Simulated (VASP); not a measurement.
Input of a VASP 6.6.1 run:

The input INCAR:

```
SYSTEM = Fe
ALGO = Normal
EDIFF = 1E-6
ENCUT = 520
GGA = PS
ISIF = 2
ISMEAR = -1
LASPH = .True.
LCHARG = .False.
LREAL = .False.
LWAVE = .False.
NBANDS = 15
NELM = 80
PREC = Accurate
SIGMA = 0.1
```

File KPOINTS:

```
k-points
0
Gamma
  11 11 11
  0 0 0
```

File POSCAR:

```
Fe
1.0
    0.0000000000      2.4033847399      2.4033847399
    2.4033847399      0.0000000000      2.4033847399
    2.4033847399      2.4033847399      0.0000000000
Fe
2
Direct
    0.1250000000      0.1250000000      0.1250000000
    0.8750000000      0.8750000000      0.8750000000
```

Potentials or basis: VASP PAW PBE potentials, release 64 (Fe).

Launch:

```console
$ cat potpaw_PBE.64/Fe/POTCAR > POTCAR
$ mpirun -np 1 vasp_std > vasp.out
```

Q: Predict the band gap on the k mesh.

A: Zero (band 8 reaches 4.05 eV, above the bottom of band 9 at 3.35 eV).

Q: Predict the pressure.

A: -1.7 GPa.

Caveat: the PAW data sets were made with another functional, which shifts forces and pressure a little; the run has no spin polarisation. Spin polarisation is off, so any magnetic state and its effect on volume and gap are missing.

The PBEsol single point behind this (2 atoms in its input) took 18 s on one MPI rank of AMD EPYC 9R14 (Zen 4). The host was shared with other jobs.
